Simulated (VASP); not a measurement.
# CsPbBr3 (P1) in VASP: relaxation of volume and atoms at fixed shape with PBEsol

Aim: the relaxation of volume and atoms at fixed shape of CsPbBr3 with PBEsol.

All numbers are computed with VASP 6.6.1; they aren't measurements. Logs are shortened: lines on timing, memory, paths and dates and some standing lists are left out, and cuts for length are marked.

## 1. The cell of the first run

The typed cell holds 40 atoms: a = 11.748 Å, b = 11.748 Å, c = 11.748 Å, α = 90.00°, β = 90.00°, γ = 90.00°.

## 2. Relaxation of volume and atoms at fixed shape, PBEsol

Contents of INCAR:

```
SYSTEM = CsPbBr3
ALGO = Normal
EDIFF = 1E-7
EDIFFG = -0.03
ENCUT = 500
GGA = PS
GGA_COMPAT = .FALSE.
IBRION = 2
ISIF = 8
ISMEAR = -1
ISYM = -1
LASPH = .TRUE.
LCHARG = .FALSE.
LREAL = Auto
LWAVE = .FALSE.
NELM = 120
NELMIN = 4
NSW = 100
PREC = Accurate
SIGMA = 0.05
```

Contents of KPOINTS:

```
explicit points
1
Reciprocal
  0.25000000   0.25000000   0.25000000 1
```

Contents of POSCAR:

```
CsPbBr3
1.0
   11.7475300000      0.0000000000      0.0000000000
    0.0000000000     11.7475300000      0.0000000000
    0.0000000000      0.0000000000     11.7475300000
Cs Pb Br
8 8 24
Direct
    0.0005930000      0.9980960000      0.0002190000
    0.0011870000      0.0026340000      0.4986990000
    0.9996810000      0.4997270000      0.0011940000
    0.9976090000      0.4977740000      0.5019150000
    0.5000960000      0.0000780000      0.0016500000
    0.4988660000      0.9996060000      0.5009630000
    0.4977470000      0.5006180000      0.9988570000
    0.5018370000      0.5008800000      0.4993640000
    0.2519720000      0.2534770000      0.2509360000
    0.2509780000      0.2513130000      0.7495920000
    0.2516610000      0.7483580000      0.2493460000
    0.2508560000      0.7487810000      0.7505690000
    0.7497260000      0.2483110000      0.2492260000
    0.7519410000      0.2519820000      0.7467140000
    0.7501360000      0.7524150000      0.2498320000
    0.7489060000      0.7496960000      0.7503780000
    0.2503460000      0.2497860000      0.0006410000
    0.2520130000      0.2500570000      0.5015950000
    0.2474650000      0.7502890000      0.9983100000
    0.2474710000      0.7525470000      0.5012720000
    0.7478450000      0.2501130000      0.0010490000
    0.7472370000      0.2483650000      0.5015810000
    0.7486390000      0.7500740000      0.0025160000
    0.7496000000      0.7493040000      0.5007430000
    0.9988700000      0.2488480000      0.2504140000
    0.0019350000      0.2514530000      0.7482550000
    0.0009410000      0.7477530000      0.2506380000
    0.9998500000      0.7494090000      0.7502500000
    0.4996600000      0.2478810000      0.2495640000
    0.4993060000      0.2513880000      0.7504710000
    0.4994850000      0.7498810000      0.2489610000
    0.5011980000      0.7522050000      0.7504710000
    0.2490290000      0.0000830000      0.2490490000
    0.2496650000      0.0007540000      0.7507860000
    0.2522770000      0.5008630000      0.2486910000
    0.2507010000      0.5005490000      0.7491190000
    0.7507620000      0.0001230000      0.2497290000
    0.7513280000      0.0007340000      0.7497800000
    0.7512150000      0.5001400000      0.2502700000
    0.7476470000      0.4981210000      0.7463210000
```

Potentials or basis: VASP PAW PBE potentials, release 64 (Cs_sv, Pb_d, Br).

Launch:

```
> cat potpaw_PBE.64/Cs_sv/POTCAR potpaw_PBE.64/Pb_d/POTCAR potpaw_PBE.64/Br/POTCAR > POTCAR
> mpirun -np 1 vasp_std > vasp.out
```

OUTCAR:

```text
SYSTEM = CsPbBr3
   EDIFF = 1E-7
   EDIFFG = -0.03
   ENCUT = 500
   GGA = PS
   IBRION = 2
   ISIF = 8
   ISMEAR = -1
   ISYM = -1
   LASPH = .TRUE.
   LREAL = Auto
   NELM = 120
   NELMIN = 4
   NSW = 100
   PREC = Accurate

 ion  position               nearest neighbor table
   1  0.001  0.998  0.000-
   2  0.001  0.003  0.499-
   3  1.000  0.500  0.001-
   4  0.998  0.498  0.502-
   5  0.500  0.000  0.002-
   6  0.499  1.000  0.501-
   7  0.498  0.501  0.999-
   8  0.502  0.501  0.499-
   9  0.252  0.253  0.251-  35 2.91  29 2.91  17 2.94  18 2.94  25 2.97  33 2.98
  10  0.251  0.251  0.750-  18 2.91  30 2.92  26 2.93  36 2.93  34 2.94  17 2.95
  11  0.252  0.748  0.249-  35 2.91  31 2.91  27 2.95  19 2.95  33 2.96  20 2.96
  12  0.251  0.749  0.751-  19 2.91  36 2.92  20 2.93  32 2.94  28 2.95  34 2.96
  13  0.750  0.248  0.249-  21 2.92  37 2.92  25 2.93  29 2.94  39 2.96  22 2.96
  14  0.752  0.252  0.747-  22 2.88  40 2.89  26 2.94  38 2.95  30 2.97  21 2.99
  15  0.750  0.752  0.250-  23 2.91  37 2.91  31 2.94  27 2.95  24 2.95  39 2.96
  16  0.749  0.750  0.750-  32 2.91  24 2.93  28 2.95  38 2.95  40 2.96  23 2.96
  17  0.250  0.250  0.001-   9 2.94  10 2.95
  18  0.252  0.250  0.502-  10 2.91   9 2.94
  19  0.247  0.750  0.998-  12 2.91  11 2.95
  20  0.247  0.753  0.501-  12 2.93  11 2.96
  21  0.748  0.250  0.001-  13 2.92  14 2.99
  22  0.747  0.248  0.502-  14 2.88  13 2.96
[... 16 lines left out ...]
  39  0.751  0.500  0.250-  13 2.96  15 2.96
  40  0.748  0.498  0.746-  14 2.89  16 2.96

IMPORTANT INFORMATION: All symmetrisations will be switched off!
NOSYMM: (Re-)initialisation of all symmetry stuff for point group C_1.

----------------------------------------------------------------------------------------

                                     Primitive cell

  volume of cell :    1621.2115

  direct lattice vectors                    reciprocal lattice vectors
    11.747530000  0.000000000  0.000000000     0.085124277  0.000000000  0.000000000
     0.000000000 11.747530000  0.000000000     0.000000000  0.085124277  0.000000000
     0.000000000  0.000000000 11.747530000     0.000000000  0.000000000  0.085124277

  length of vectors
    11.747530000 11.747530000 11.747530000     0.085124277  0.085124277  0.085124277

  position of ions in fractional coordinates (direct lattice)
     0.000593000  0.998096000  0.000219000
     0.001187000  0.002634000  0.498699000
     0.999681000  0.499727000  0.001194000
     0.997609000  0.497774000  0.501915000
     0.500096000  0.000078000  0.001650000
     0.498866000  0.999606000  0.500963000
[... 32 lines left out ...]
     0.751215000  0.500140000  0.250270000
     0.747647000  0.498121000  0.746321000

  ion indices of the primitive-cell ions
   primitive index   ion index
                 1           1
                 2           2
                 3           3
                 4           4
                 5           5
                 6           6
[... 32 lines left out ...]
                39          39
                40          40

----------------------------------------------------------------------------------------

 KPOINTS: explicit points

Read explicit list of k-points.

 Found      1 k-points:

 Following reciprocal coordinates:
            Coordinates               Weight
  0.250000  0.250000  0.250000      1.000000
   k-points           NKPTS =      1   k-points in BZ     NKDIM =      1   number of bands    NBANDS=    211
   number of dos      NEDOS =    301   number of ions     NIONS =     40
   total plane-waves  NPLWV = 729000
   dimension x,y,z NGX =    90 NGY =   90 NGZ =   90
   dimension x,y,z NGXF=   180 NGYF=  180 NGZF=  180
   ions per type =               8   8  24
   NGX,Y,Z   is equivalent  to a cutoff of  12.74, 12.74, 12.74 a.u.
   NGXF,Y,Z  is equivalent  to a cutoff of  25.47, 25.47, 25.47 a.u.
 SYSTEM =  CsPbBr3
   PREC   = accura    normal or accurate (medium, high low for compatibility)
   ISTART =      0    job   : 0-new  1-cont  2-samecut
   ICHARG =      2    charge: 1-file 2-atom 10-const
   ISPIN  =      1    spin polarized calculation?
   LNONCOLLINEAR =      F non collinear calculations
   LSORBIT =      F    spin-orbit coupling
   LASPH  =      T    aspherical Exc in radial PAW
   ENCUT  =  500.0 eV  36.75 Ry    6.06 a.u.  21.42 21.42 21.42*2*pi/ulx,y,z
   NELM   =    120;   NELMIN=  4; NELMDL= -5     # of ELM steps
   EDIFF  = 0.1E-06   stopping-criterion for ELM
   LREAL  =      T    real-space projection
   EDIFFG = -.3E-01   stopping-criterion for IOM
   NSW    =    100    number of steps for IOM
   IBRION =      2    ionic relax: 0-MD 1-quasi-New 2-CG
   NFREE  =      1    steps in history (QN), initial steepest desc. (CG)
   ISIF   =      8    stress and relaxation
   ISYM   =     -1    0-nonsym 1-usesym 2-fastsym
   POTIM  = 0.5000    time-step for ionic-motion
   TEBEG  =    0.0;   TEEND  =   0.0 temperature during run
   PSTRESS=    0.0 pullay stress
   NELECT =     352.0000    total number of electrons
   NUPDOWN=      -1.0000    fix difference up-down
   EMIN   =  10.00;   EMAX   =-10.00  energy-range for DOS
   EFERMI =   0.00;   METHOD = LEGACY
   ISMEAR =    -1;   SIGMA  =   0.05  broadening in eV -4-tet -1-fermi 0-gaus
   EFERMI_NEDOS =   21; number of points for ismear=-14 and -15
   IALGO  =     38    algorithm
   IMIX   =      4    mixing-type and parameters
     AMIX     =   0.40;   BMIX     =  1.00
     AMIX_MAG =   1.60;   BMIX_MAG =  1.00
  volume/ion in A,a.u.               =      40.53       273.51
  Fermi-wavevector in a.u.,A,eV,Ry     =   0.983956  1.859408 13.172753  0.968170
  Thomas-Fermi vector in A             =   2.115153
   LORBIT       =      0    0 simple, 1 ext, 2 COOP (PROOUT), +10 PAW based schemes
   GGA     = PS    functional components
   LHFCALC =     F    Hartree Fock is set to
   AEXX    =    0.0000 exact exchange contribution
   IVDW    =     0    specifies the selected vdW correction
   LEPSILON=     F    determine dielectric tensor
   LRPA    =     F    only Hartree local field effects (RPA)
 conjugate gradient relaxation of ions
 non-spin polarized calculation
  energy-cutoff  :      500.00
  volume of cell :     1621.21
 maximum number of plane-waves:     41194
 NGX is ok and might be reduce to    90
   NGX = 43   NGY = 43   NGZ = 43

--------------------------------------- Ionic step        1  -------------------------------------------

 number of electron     351.9999997 magnetization

 Free energy of the ion-electron system (eV)
  ---------------------------------------------------
  ext. energy  EPLUGINS =         0.00000000
  ---------------------------------------------------
  free energy    TOTEN  =      -134.74467340 eV

  energy without entropy =     -134.74467340  energy(sigma->0) =     -134.74467340

------------------------ aborting loop because EDIFF is reached ----------------------------------------

  FORCE on cell =-STRESS in cart. coord.  units (eV):
  Direction    XX          YY          ZZ          XY          YZ          ZX
  --------------------------------------------------------------------------------------
  -------------------------------------------------------------------------------------
  Total       -1.3588709     -1.3022798     -1.2995015     -0.3007900     -0.2890146     -0.2897833
  in kB       -1.3429168     -1.2869901     -1.2842443     -0.2972585     -0.2856214     -0.2863811
  external PRESSURE =      -1.3047171 kB  Pullay stress =       0.0000000 kB

 VOLUME and BASIS-vectors are now :
 -----------------------------------------------------------------------------
  energy-cutoff  :      500.00
  volume of cell :     1621.21
      direct lattice vectors                 reciprocal lattice vectors
    11.747530000  0.000000000  0.000000000     0.085124277  0.000000000  0.000000000
     0.000000000 11.747530000  0.000000000     0.000000000  0.085124277  0.000000000
     0.000000000  0.000000000 11.747530000     0.000000000  0.000000000  0.085124277
[... 337 lines left out ...]
      8.80016      5.85979      2.93377        -0.005321     -0.003040      0.003450
      8.76198      5.85822      8.74577         0.009257      0.012601      0.005163
 -----------------------------------------------------------------------------------
    total drift:                               -0.003047     -0.017611     -0.006199

  FREE ENERGIE OF THE ION-ELECTRON SYSTEM (eV)
  ---------------------------------------------------
  free  energy   TOTEN  =      -134.7815391040 eV

  energy  without entropy=     -134.7815391039  energy(sigma->0) =     -134.78153910

--------------------------------------- Ionic step        6  -------------------------------------------

 number of electron     351.9999974 magnetization

 Free energy of the ion-electron system (eV)
  ---------------------------------------------------
  ext. energy  EPLUGINS =         0.00000000
  ---------------------------------------------------
  free energy    TOTEN  =      -134.78201488 eV

  energy without entropy =     -134.78201488  energy(sigma->0) =     -134.78201488

 E-fermi :   1.5341     XC(G=0):  -7.8378

 val. band max:        0.3412839864   @ k =   0.2500   0.2500   0.2500
 cond. band min:       3.3847319214   @ k =   0.2500   0.2500   0.2500
 fundamental gap:      3.0434479350
 Fermi energy:         1.5341221133

 k-point     1 :       0.2500    0.2500    0.2500
  band No.  band energies     occupation
      1     -20.2306      2.00000
      2     -20.2221      2.00000
      3     -20.2186      2.00000
      4     -20.2169      2.00000
      5     -20.2136      2.00000
      6     -20.2128      2.00000
[... 180 lines left out ...]
    187       4.1452      0.00000
    188       4.1461      0.00000
 [bands above 188 left out]

------------------------ aborting loop because EDIFF is reached ----------------------------------------

  FORCE on cell =-STRESS in cart. coord.  units (eV):
  Direction    XX          YY          ZZ          XY          YZ          ZX
  --------------------------------------------------------------------------------------
  -------------------------------------------------------------------------------------
  Total       -0.0200642      0.0000737      0.0021972     -0.2981544     -0.3071534     -0.3012369
  in kB       -0.0199557      0.0000733      0.0021853     -0.2965413     -0.3054916     -0.2996071
  external PRESSURE =      -0.0058990 kB  Pullay stress =       0.0000000 kB

 VOLUME and BASIS-vectors are now :
 -----------------------------------------------------------------------------
  energy-cutoff  :      500.00
  volume of cell :     1610.89
      direct lattice vectors                 reciprocal lattice vectors
    11.722553060  0.000000000  0.000000000     0.085305649  0.000000000  0.000000000
     0.000000000 11.722553060  0.000000000     0.000000000  0.085305649  0.000000000
     0.000000000  0.000000000 11.722553060     0.000000000  0.000000000  0.085305649
[... 41 lines left out ...]
      8.80374      5.86223      2.93519        -0.004858     -0.002899      0.002936
      8.76600      5.86234      8.74970         0.009082      0.002375      0.004862
 -----------------------------------------------------------------------------------
    total drift:                                0.002123     -0.021454     -0.001243

  FREE ENERGIE OF THE ION-ELECTRON SYSTEM (eV)
  ---------------------------------------------------
  free  energy   TOTEN  =      -134.7820148778 eV

  energy  without entropy=     -134.7820148777  energy(sigma->0) =     -134.78201488

 reached required accuracy - stopping structural energy minimisation
```

Run time: 35 min. Hardware: 1 thread of Intel Xeon 6975P-C (Granite Rapids), shared host; peak memory 1.6 GiB.

Results:

| Quantity | Value |
| --- | --- |
| Free energy | -134.7820 eV |
| Relaxed volume | 40.27 Å³/atom |
| Relaxed cell | a = 11.723 Å, b = 11.723 Å, c = 11.723 Å, α = 90.00°, β = 90.00°, γ = 90.00° |
| Space group after relaxing (to 0.1 Å) | Pm-3m (No. 221) |
| Energy gained by relaxing | 0.9 meV/atom |
| Ionic steps | 6 |
| Pressure after relaxing | 0.0 GPa |
| Largest force after relaxing | 0.028 eV/Å |
| Band gap on the k mesh | 3.04 eV |

Forces in eV/Å, atoms in the order of the input:
```
Cs   0.001 -0.002  0.001
Cs  -0.001 -0.004  0.001
Cs   0.005  0.007  0.002
Cs   0.000  0.008  0.002
Cs   0.003  0.001  0.001
Cs   0.005  0.005  0.000
Cs   0.000  0.000  0.001
Cs   0.002 -0.003  0.005
Pb  -0.009  0.000  0.003
Pb  -0.014  0.010 -0.003
Pb  -0.002 -0.011 -0.001
Pb   0.011 -0.018  0.014
Pb  -0.010 -0.013  0.020
Pb  -0.014 -0.002  0.016
Pb  -0.011  0.003  0.003
Pb  -0.014 -0.012  0.005
Br  -0.006  0.005 -0.020
Br  -0.005 -0.006  0.001
Br   0.005  0.000  0.000
Br   0.012  0.001  0.001
Br   0.013  0.007 -0.024
Br   0.009  0.004 -0.010
Br   0.009 -0.006 -0.013
Br  -0.003  0.003 -0.017
Br   0.011  0.009  0.004
Br  -0.001  0.006 -0.002
Br  -0.002  0.004 -0.006
Br   0.000 -0.004  0.003
Br   0.012  0.002 -0.003
Br  -0.003 -0.010  0.002
Br   0.001  0.006  0.005
Br  -0.016  0.002 -0.003
Br  -0.003  0.000  0.001
Br  -0.001  0.001  0.000
Br  -0.001 -0.002  0.002
Br   0.005 -0.004  0.004
Br   0.004 -0.003 -0.003
Br   0.005  0.014  0.003
Br  -0.005 -0.003  0.003
Br   0.009  0.002  0.005
```

Step by step:
| step | energy change (eV) | largest force (eV/Å) | pressure (GPa) | volume (Å³) |
| --- | --- | --- | --- | --- |
| 1 | 0.0000 | 0.2543 | -0.13 | 1621.21 |
| 2 | -0.0213 | 0.1888 | -0.03 | 1613.48 |
| 3 | -0.0316 | 0.0718 | 0.13 | 1601.34 |
| 4 | -0.0319 | 0.0813 | 0.11 | 1602.97 |
| 5 | -0.0369 | 0.0397 | 0.03 | 1608.80 |
| 6 | -0.0373 | 0.0278 | 0.00 | 1610.89 |

Final structure:
```cif
data_structure
_symmetry_space_group_name_H-M 'P 1'
_symmetry_Int_Tables_number 1
_cell_length_a 11.7226
_cell_length_b 11.7226
_cell_length_c 11.7226
_cell_angle_alpha 90.000
_cell_angle_beta 90.000
_cell_angle_gamma 90.000
_cell_volume 1610.89
loop_
_atom_site_label
_atom_site_type_symbol
_atom_site_fract_x
_atom_site_fract_y
_atom_site_fract_z
_atom_site_occupancy
Cs1 Cs 0.00077 0.99811 0.00018 1
Cs2 Cs 0.00138 0.00240 0.49877 1
Cs3 Cs 0.99961 0.49979 0.00132 1
Cs4 Cs 0.99752 0.49808 0.50186 1
Cs5 Cs 0.50000 0.00029 0.00151 1
Cs6 Cs 0.49875 0.99968 0.50112 1
Cs7 Cs 0.49791 0.50041 0.99885 1
Cs8 Cs 0.50197 0.50082 0.49946 1
Pb1 Pb 0.25055 0.25066 0.25050 1
Pb2 Pb 0.25121 0.25027 0.75056 1
Pb3 Pb 0.25038 0.75070 0.25001 1
Pb4 Pb 0.24989 0.75036 0.74980 1
Pb5 Pb 0.75006 0.25020 0.24930 1
Pb6 Pb 0.75086 0.25016 0.74942 1
Pb7 Pb 0.75077 0.75016 0.25070 1
Pb8 Pb 0.75025 0.75044 0.75043 1
Br1 Br 0.25026 0.25009 0.00079 1
Br2 Br 0.25192 0.25015 0.50053 1
Br3 Br 0.24764 0.75010 0.99991 1
Br4 Br 0.24783 0.75237 0.49988 1
Br5 Br 0.74809 0.25023 0.00004 1
Br6 Br 0.74738 0.24840 0.49990 1
Br7 Br 0.74872 0.74997 0.00090 1
Br8 Br 0.74941 0.74936 0.50090 1
Br9 Br 0.99989 0.24905 0.25060 1
Br10 Br 0.00076 0.25167 0.74811 1
Br11 Br 0.00041 0.74781 0.25045 1
Br12 Br 0.00005 0.74918 0.75038 1
Br13 Br 0.49987 0.24797 0.24962 1
Br14 Br 0.50077 0.25134 0.75044 1
Br15 Br 0.50036 0.74995 0.24902 1
Br16 Br 0.50020 0.75208 0.75047 1
Br17 Br 0.24906 0.00051 0.24909 1
Br18 Br 0.24970 0.00045 0.75078 1
Br19 Br 0.25234 0.50050 0.24874 1
Br20 Br 0.25082 0.50048 0.74920 1
Br21 Br 0.75074 0.00011 0.24975 1
Br22 Br 0.75137 0.99999 0.74981 1
Br23 Br 0.75101 0.50008 0.25039 1
Br24 Br 0.74779 0.50009 0.74640 1
```

Caveat: the PAW data sets were made with another functional, which shifts forces and pressure a little; spin-orbit coupling is left out, which moves the levels of the heavy elements; a shifted mesh leaves out Γ, where band edges can lie. A k mesh can miss the band edges.
